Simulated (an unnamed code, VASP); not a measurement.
## Two plane-wave programs on MgSn2N2

```xyz
5
Lattice="2.7132 1.5665 4.1025 -2.7132 1.5665 4.1025 0.0000 -3.1329 4.1025" Properties=species:S:1:pos:R:3 pbc="T T T"
Mg    0.0000    0.0000    3.9747
Sn    0.0000    0.0000    0.7896
Sn    0.0000    0.0000    9.9314
N     0.0000    0.0000    7.2695
N     0.0000    0.0000    6.1312
```

Alike in both runs: functional PBE; k mesh 6 × 6 × 6; occupations gaussian, width 0.1 eV; no spin polarisation.

The unnamed code relaxed the structure, and its values are those at the end. VASP's run is a single point on that final structure, the one shown.

|  | VASP | unnamed code |
| --- | --- | --- |
| version | VASP 6.6.1 | unnamed code |
| potentials or method | VASP PAW PBE potentials, release 64 (Mg, Sn_d, N) | scalar-relativistic, plane waves, PAW |
| plane-wave cutoff (eV) | 520 | 420 |
| valence electrons in the cell | 40 | 48 |

```csv
,VASP,unnamed code,unnamed code less VASP
gap on the k mesh at the Fermi level (eV),none,none,-
pressure (GPa),0.4,0.0,-0.43
rms of the force components (eV/Å),0.381,0.002,-0.3792
```

A gap of «none» marks a metal or a gap that the smearing closes. One of these differences is far larger than is usual between the two programs; its cause wasn't traced. VASP's potentials hold 40 valence electrons a cell and the unnamed code's 48, so a difference there can come from the potentials and not from the codes.

Noted on VASP's run: the standard files for N, O and F lose accuracy on very short bonds.

Run times:

|  | unnamed code | VASP |
| --- | --- | --- |
| wall time | 162 s | not given |
| run on | 1 thread | 1 core |
| processor | Intel Xeon at 2.7 GHz | Intel Xeon Platinum 8375C (Ice Lake) |
| launch command | `dft run input.yaml --threads 1 --pin off --max-ram 2560MiB --backend cpu --events-out ev --progress --plain --runs-dir out` | `mpirun -np 1 vasp_std > vasp.out` |

Each run was timed once on a host shared with other jobs, which can slow it. The unnamed code's time covers its whole relaxation, of 17 steps. The unnamed code was a development build.
